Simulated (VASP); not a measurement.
Here is a VASP 6.6.1 calculation.

INCAR

```
SYSTEM = O
ALGO = Normal
EDIFF = 1E-6
ENCUT = 600
GGA = PE
GGA_COMPAT = .FALSE.
ISIF = 2
ISMEAR = -1
LASPH = .TRUE.
LCHARG = .FALSE.
LREAL = .FALSE.
LWAVE = .FALSE.
NBANDS = 13
NELM = 120
PREC = Accurate
SIGMA = 0.05
```

File KPOINTS:

```
k-points
0
G
  14 14 14
  0 0 0
```

Contents of POSCAR:

```
O
1.0
    0.0000000000      2.0861799340      2.0861799340
    2.0861799340      0.0000000000      2.0861799340
    2.0861799340      2.0861799340      0.0000000000
O
2
Direct
   -0.1250000000     -0.1250000000     -0.1250000000
    0.1250000000      0.1250000000      0.1250000000
```

Potentials or basis: VASP PAW PBE potentials, release 64 (O).

Command:

```console
$ cat potpaw_PBE.64/O/POTCAR > POTCAR
$ mpirun -np 1 vasp_std > vasp.out
```

Predict the pressure.

27.2 GPa.

Predict the band gap on the k mesh.

zero (bands 6 and 7 overlap by 1.34 eV).

Caveat: the cell stands under pressure.

Timing: the PBE single point behind this (2 atoms in its input) took 37 s of wall time on one MPI rank of Intel Xeon 8481C. The host was shared, so the time is rough.
